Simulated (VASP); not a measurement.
B17N15 (a cell with a defect): single point with HSE06

System: B17N15 (a cell with a defect).

```xyz
32
Lattice="-3.6241 3.6241 -3.6241 3.6241 3.6241 3.6241 3.6241 -3.6241 -3.6241" Properties=species:S:1:pos:R:3 pbc="T T T"
B     0.0206    0.0019    0.0117
B     3.6263   -1.8114   -1.7972
B     3.6446    0.0149   -0.0013
B     3.6263    1.8301    1.8096
B     1.7955   -1.7925   -3.6078
B     1.8363   -0.0210   -1.7206
B     1.8131    1.7944    0.0116
B     1.8002    3.6259    1.7913
B    -0.0917   -0.0208   -3.6486
B    -0.1174    1.9318   -1.6951
B    -0.0168    3.6434    0.0163
B     3.6091    1.8128   -1.8145
B    -1.8241    1.7944   -3.6255
B    -1.8285    3.6433   -1.7957
B     1.8361    1.9068   -3.6486
B     1.8130    3.6388   -1.8329
B     1.0368    0.7782   -2.8488
N     0.9105   -0.9278   -0.8663
N     0.9103    0.9046    0.9115
N     4.5345   -0.8631   -0.9310
N     4.5344    0.9145    0.9015
N    -0.8910    0.9055   -0.9211
N     2.7356   -0.9208   -2.7213
N     2.7430    0.9045   -0.8663
N     2.6780    2.6963    0.9013
N     0.9091   -0.9207   -4.5478
N     0.9094    2.7056   -0.9214
N     0.9004    4.5286    0.9015
N    -0.9463    0.9044   -4.5553
N    -0.8910    2.7059   -2.7218
N    -0.8887    4.5300   -0.9237
N     2.7429    2.7609   -2.7228
```

```
Program             : VASP 6.6.1
Task                : single point
Functional          : HSE06
Potentials or basis : VASP PAW PBE potentials, release 64 (B, N)
Cutoff              : 520 eV
k mesh              : 1 × 1 × 1, shifted
Occupations         : fermi-dirac, width 0.01 eV
Spin                : no spin polarisation
```

The pressure is 1.3 GPa and the largest force is 0.669 eV/Å. The band gap on the k mesh is 2.38 eV.

Forces on the atoms (eV/Å):
```
B    0.015 -0.009  0.029
B   -0.004  0.004 -0.065
B    0.017  0.021 -0.006
B   -0.005 -0.066  0.005
B    0.010 -0.009 -0.009
B    0.081 -0.093  0.109
B    0.007 -0.017  0.030
B   -0.027 -0.006 -0.015
B   -0.111 -0.095 -0.079
B   -0.382  0.392  0.384
B    0.011 -0.011 -0.013
B    0.063  0.004  0.003
B   -0.025 -0.018 -0.005
B    0.009 -0.006 -0.007
B    0.082  0.098 -0.075
B    0.006  0.024 -0.016
B    0.200 -0.189 -0.207
N    0.019  0.012  0.004
N    0.013 -0.010 -0.006
N    0.018  0.004  0.008
N    0.009 -0.003 -0.009
N    0.083  0.027 -0.092
N   -0.037  0.041  0.053
N   -0.013 -0.017  0.006
N   -0.002  0.011 -0.020
N   -0.052  0.040  0.035
N   -0.031 -0.080 -0.087
N    0.003 -0.006 -0.010
N    0.000 -0.015  0.013
N    0.084 -0.088  0.032
N   -0.033  0.051  0.032
N   -0.009  0.009 -0.020
```

Stress tensor (GPa, compression positive):
```
 1.30  2.52  2.57
 2.52  1.29 -2.53
 2.57 -2.53  1.29
```

Levels at points of the mesh, in eV from the valence-band top:
```tsv
k point	band 59	band 60	band 61	band 62	band 63	band 64	band 65	band 66	band 67	band 68
(0.25, 0.25, 0.25)	-2.32	-2.18	-2.18	0.00	0.00	2.38	7.33	7.88	7.88	8.08
```

It took 5.4 min on 1 thread of Intel Xeon 8259CL (shared host), peak memory 0.44 GiB.

Caveat: the k points lie up to 1.23 Å⁻¹ apart; the PAW data sets were made with another functional, which shifts forces and pressure a little.
